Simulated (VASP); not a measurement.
Wanted: the native input for a VASP 6.6.1 run.

```
Task                   : single point
Functional             : PBE
Potentials or basis    : VASP PAW PBE potentials, release 64 (Al, H)
Cutoff                 : 520 eV
k mesh                 : 5 × 3 × 1
Occupations            : gaussian, width 0.1 eV
Spin                   : no spin polarisation
Dipole correction      : yes
Further INCAR settings : LREAL = Auto; ALGO = Normal; EDIFF = 1e-06; NBANDS = 42
```

The structure of Al18H lies in POSCAR:

```
Al18H
1.0
    5.7070863110      0.0000000000      0.0000000000
   -1.4267715777      9.7014842373      0.0000000000
    0.0000000000      0.0000000000     20.2903703481
Al H
18 1
Direct
    0.2662216041      0.0648864163      0.1971378507
    0.7662216041      0.0648864163      0.1971378507
    0.3354806058      0.3419224231      0.2462112388
    0.8354806058      0.3419224231      0.2462112388
    0.1493324061      0.5973296244      0.2560259164
    0.6493324061      0.5973296244      0.2560259164
    0.4631842064      0.8527368258      0.2658405941
    0.9631842064      0.8527368258      0.2658405941
    0.0319772070      0.1277109165      0.3154271774
    0.5319772070      0.1277109165      0.3154271774
    0.0997917582      0.4042231291      0.3707799915
    0.5997917582      0.4042231291      0.3707799915
    0.4144000518      0.6596656508      0.3785021759
    0.9144000518      0.6596656508      0.3785021759
    0.2263076905      0.9110819252      0.3874246333
    0.7263076905      0.9110819252      0.3874246333
    0.2962427210      0.1814071991      0.4332286793
    0.7962427210      0.1814071991      0.4332286793
    0.4212427210      0.1814071991      0.5052479475
```

These files were run (other wordings do the same):

INCAR

```
PREC = Accurate
ENCUT = 520
EDIFF = 1E-6
ISMEAR = 0
SIGMA = 0.1
LREAL = Auto
LASPH = True
NELM = 80
ALGO = Normal
ISIF = 2
LWAVE = False
LCHARG = False
LDIPOL = True
IDIPOL = 3
DIPOL = 0.5 0.5 0.327
GGA = PE
NBANDS = 42
```

KPOINTS

```
regular mesh
0
Gamma
  5 3 1
```

Potentials or basis: VASP PAW PBE potentials, release 64 (Al, H).

The run is started by

```bash
$ cat potpaw_PBE.64/Al/POTCAR potpaw_PBE.64/H/POTCAR > POTCAR
$ mpirun -np 1 vasp_std > vasp.out
```

It gave:

```json
{"Largest force": "0.296 eV/Å", "Band gap on the k mesh": "zero (an odd number of electrons rules out a gap without spin polarisation)"}
```

Wall time 13 min on 1 thread of Intel(R) Xeon(R) 6975P-C (Granite Rapids), on a shared host, peak memory 1.1 GiB.
